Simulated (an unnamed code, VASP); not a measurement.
# One calculation of HfGeF, two programs

```xyz
6
Lattice="3.8547 0.0000 0.0000 0.0000 3.8547 0.0000 0.0000 0.0000 7.2581" Properties=species:S:1:pos:R:3 pbc="T T T"
Hf    0.0000    1.9273    1.9638
Hf    1.9273    0.0000    5.2942
F     0.0000    1.9273    4.0281
F     1.9273    0.0000    3.2300
Ge    0.0000    0.0000    0.0000
Ge    1.9273    1.9273    0.0000
```

Alike in both runs: functional PBE; k mesh 5 × 5 × 3; no spin polarisation.

The unnamed code relaxed the structure, and its values are those at the end. VASP's run is a single point on that final structure, the one shown.

|  | VASP | unnamed code |
| --- | --- | --- |
| version | VASP 6.6.1 | unnamed code |
| potentials or method | VASP PAW PBE potentials, release 64 (Hf_pv, F, Ge_d) | PAW plane waves |
| plane-wave cutoff (eV) | 600 | 420 |
| occupations | fermi-dirac, width 0.1 eV | fermi-dirac |
| valence electrons in the cell | 62 | 94 |

|  | VASP | unnamed code | unnamed code less VASP |
| --- | --- | --- | --- |
| gap on the k mesh at the Fermi level (eV) | none | none | - |
| pressure (GPa) | -0.7 | 0.0 | +0.75 |
| rms of the force components (eV/Å) | 0.042 | 0.001 | -0.0402 |

A gap of «none» marks a metal or a gap that the smearing closes. VASP's potentials hold 62 valence electrons a cell and the unnamed code's 94, so a difference there can come from the potentials and not from the codes.

Spin-orbit coupling is off throughout.

Time and hardware:

|  | unnamed code | VASP |
| --- | --- | --- |
| wall time | 66 s | not given |
| run on | 1 thread | 1 core |
| processor | Intel Xeon 6975P-C (Granite Rapids) | Intel Xeon 8481C |
| launch command | `dft run input.yaml --threads 1 --pin off --max-ram 2560MiB --backend cpu --events-out ev --progress --plain --runs-dir out` | `mpirun -np 1 vasp_std > vasp.out` |

Each time is that of a single run on a host shared with other jobs, which can slow it. The unnamed code's time covers its whole relaxation, of 19 steps. The unnamed code was a development build.
